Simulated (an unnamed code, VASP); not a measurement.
One calculation of Sn, two programs

Contents of INCAR:

```
PREC = Accurate ; ENCUT = 600
EDIFF = 1E-6 ; ISMEAR = 0
SIGMA = 0.1 ; LREAL = F
LASPH = T ; NELM = 80
ALGO = Fast ; ISIF = 3
LWAVE = F ; LCHARG = F
IBRION = 2 ; NSW = 100
EDIFFG = -0.002
```

KPOINTS

```
Automatic mesh
0
Gamma
  16 16 16
```

The input POSCAR:

```
Sn
1.0
   -2.9161500000      2.9161500000      1.5911500000
    2.9161500000     -2.9161500000      1.5911500000
    2.9161500000      2.9161500000     -1.5911500000
Sn
2
Direct
    0.0000000000      0.0000000000      0.0000000000
    0.7500000000      0.2500000000      0.5000000000
```

Input for the unnamed code:

```yaml
crystal:
  lattice:
    - [-2.91615, 2.91615, 1.59115]
    - [2.91615, -2.91615, 1.59115]
    - [2.91615, 2.91615, -1.59115]
  atoms:
    - { symbol: Sn, position: [0.0, 0.0, 0.0] }
    - { symbol: Sn, position: [0.75, 0.25, 0.5] }
basis:
  ecutwfc: 420
kpoints:
  mp_grid: { grid: [16, 16, 16] }
hamiltonian:
  xc: lda
  pseudopotentials: { kind: paw, paw: { folder: soft_1 } }
scf:
  occupations: { method: gaussian, width: 0.1 }
output:
  forces: true
  stress: true
  eigenvalues: true
relax:
  adjacent_minimum: "off"
  f_tol: 0.002
  max_steps: 80
  cell: { stress_tol: 0.02 }
```

Alike in both runs: task relaxation of cell and atoms; functional LDA; k mesh 16 × 16 × 16; occupations gaussian, width 0.1 eV; no spin polarisation.

|  | VASP | unnamed code |
| --- | --- | --- |
| version | VASP 6.6.1 | unnamed code |
| potentials or method | VASP PAW LDA potentials, release 64 (Sn_d) | scalar-relativistic, plane waves, PAW |
| plane-wave cutoff (eV) | 600 | 420 |
| valence electrons in the cell | 28 | 28 |

```csv
,VASP,unnamed code,unnamed code less VASP
"gap on the k mesh at the Fermi level, each at its own relaxed structure (eV)",none,none,-
relaxed volume (Å³/atom),26.20,26.16,-0.038
relaxed length of the cell vector where the two differ most in proportion (Å),4.383,4.381,-0.0021
```

The unnamed code warns that its potentials were made for another functional, while VASP's fit it. LDA's correlation is that of Perdew and Zunger in VASP and of Perdew and Wang (1992) in the unnamed code. A gap of «none» marks a metal or a gap that the smearing closes.

Time and hardware:

|  | unnamed code | VASP |
| --- | --- | --- |
| wall time | 21 s | not given |
| run on | 4 threads | 1 core |
| processor | AMD EPYC 7R43 (Zen 3) | Intel Xeon Platinum 8259CL (Skylake/Cascade Lake) |
| launch command | `dft run input.yaml --threads 4 --pin off --max-ram 10240MiB --backend cpu --events-out ev --progress --plain --runs-dir out` | `mpirun -np 1 vasp_std > vasp.out` |

Each run was timed once on a shared host, so it is rough. The unnamed code's time covers its whole relaxation, of 6 steps. The unnamed code was a development build. These times show the scale of the cost.
